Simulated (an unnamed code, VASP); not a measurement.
# TaF3 in VASP and in the unnamed code

File INCAR:

```
ALGO = Fast
EDIFF = 1E-6
ENCUT = 520
GGA = PE
ISIF = 2
ISMEAR = 0
LASPH = True
LCHARG = False
LREAL = False
LWAVE = False
NBANDS = 24
NELM = 60
PREC = Accurate
SIGMA = 0.15
```

The input KPOINTS:

```
k-points
0
Gamma
  14 14 14
```

POSCAR

```
TaF3
1.0
    3.9037898046      0.1013971378      0.1013971378
    0.1013971378      3.9037898046      0.1013971378
    0.1013971378      0.1013971378      3.9037898046
Ta F
1 3
Direct
    0.0000000000      0.0000000000      0.0000000000
    0.5000000000      0.0000000000      0.0000000000
    0.0000000000      0.5000000000      0.0000000000
    0.0000000000      0.0000000000      0.5000000000
```

Input for the unnamed code:

```yaml
crystal:
  lattice:
    - [3.9037898046, 0.1013971378, 0.1013971378]
    - [0.1013971378, 3.9037898046, 0.1013971378]
    - [0.1013971378, 0.1013971378, 3.9037898046]
  atoms:
    - { symbol: Ta, position: [0.0, 0.0, 0.0] }
    - { symbol: F, position: [0.5, 0.0, 0.0] }
    - { symbol: F, position: [0.0, 0.5, 0.0] }
    - { symbol: F, position: [0.0, 0.0, 0.5] }
basis:
  ecutwfc: 420
kpoints:
  mp_grid: { grid: [14, 14, 14] }
hamiltonian:
  xc: pbe
scf:
  occupations: { method: gaussian, width: 0.15 }
output:
  forces: true
  stress: true
  eigenvalues: true
```

Alike in both runs: task single point; functional PBE; k mesh 14 × 14 × 14; occupations gaussian, width 0.15 eV; no spin polarisation.

|  | VASP | unnamed code |
| --- | --- | --- |
| version | VASP 6.6.1 | unnamed code |
| potentials or method | VASP PAW PBE potentials, release 64 (Ta_pv, F) | scalar-relativistic, plane waves, PAW |
| plane-wave cutoff (eV) | 520 | 420 |
| valence electrons in the cell | 32 | 34 |

|  | VASP | unnamed code | unnamed code less VASP |
| --- | --- | --- | --- |
| gap on the k mesh at the Fermi level (eV) | none | none | - |
| pressure (GPa) | 25.0 | 24.6 | -0.43 |
| traceless stress, the component that is largest in VASP (GPa) | 1.98 | 1.95 | -0.030 |

A gap of «none» marks a metal or a gap that the smearing closes. VASP's potentials hold 32 valence electrons a cell and the unnamed code's 34, so a difference there can come from the potentials and not from the codes.

Spin-orbit coupling is off throughout.

Time and hardware:

- unnamed code: 20 s of wall time on 1 thread of an Arm Neoverse V1, started by `dft run input.yaml --threads 1 --pin off --max-ram 2560MiB --backend cpu --events-out ev --progress --plain --runs-dir out`.

Each run was timed once on a shared host, so it is rough. A time includes anything else that the run computed. The unnamed code was a development build.
